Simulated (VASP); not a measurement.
Input of a VASP 6.6.1 run:

INCAR

```
ALGO = Normal
EDIFF = 1E-7
ENCUT = 520
GGA = CA
ISIF = 2
ISMEAR = -1
LASPH = True
LCHARG = False
LREAL = Auto
LWAVE = False
NBANDS = 43
NELM = 100
PREC = Accurate
SIGMA = 0.05
```

File KPOINTS:

```
k-points
0
Gamma
  2 2 2
```

POSCAR

```
CdB2H8
1.0
    5.9234150000      0.0000000000      0.0000000000
    0.0000000000      5.9234150000      0.0000000000
    0.0000000000      0.0000000000      6.2339020000
Cd B H
2 4 16
Direct
    0.4958457241      0.4868306543      0.4952275477
   -0.0031400805      0.0038153666      0.9869580882
    0.2456184481      0.7540076122      0.7344035886
    0.7409745898      0.2417355529      0.7297355653
    0.7858304711      0.7530959759      0.2599976708
    0.2494338148      0.2584995311      0.2211937243
    0.0416313900      0.6947850184      0.8269619895
    0.8978435582      0.3818743073      0.7276341527
    0.6068289998      0.8351263587      0.2993309808
    0.4417046585      0.2116009093      0.2797926563
    0.3588132859      0.9045795373      0.8181392649
    0.7030403914      0.0862678033      0.8630709947
    0.7894770162      0.5336111010      0.3179389089
    0.2311335606      0.4666564811      0.2629813558
    0.3748513315      0.6226138131      0.8208342062
    0.5499867897      0.3391455773      0.7727583783
    0.9357102280      0.8274449790      0.3760726428
    0.0998241724      0.1729070139      0.3373489028
    0.2383591222      0.7693197252      0.5322027841
    0.7039351455      0.1490694135      0.5588634534
    0.8187675522      0.6875088104      0.0890613937
    0.2226249554      0.2295297561      0.0180464820
```

Potentials or basis: VASP PAW LDA potentials, release 64 (Cd, B, H).

Launch:

```console
$ cat potpaw_LDA.64/Cd/POTCAR potpaw_LDA.64/B/POTCAR potpaw_LDA.64/H/POTCAR > POTCAR
$ mpirun -np 1 vasp_std > vasp.out
```

(1) Estimate the largest force.

(2) Estimate the band gap on the k mesh.

Results:

(1) 2.928 eV/Å.

(2) 2.48 eV, direct.

Caveat: the k points lie up to 0.53 Å⁻¹ apart; forces of over 1 eV/Å act on the atoms, so gaps and moduli don't describe the material at rest.

Time and hardware: the LDA single point behind this (22 atoms in its input) needed 50 s of wall time on one MPI rank of Intel Xeon 6975P-C (Granite Rapids). The host was shared with other jobs.
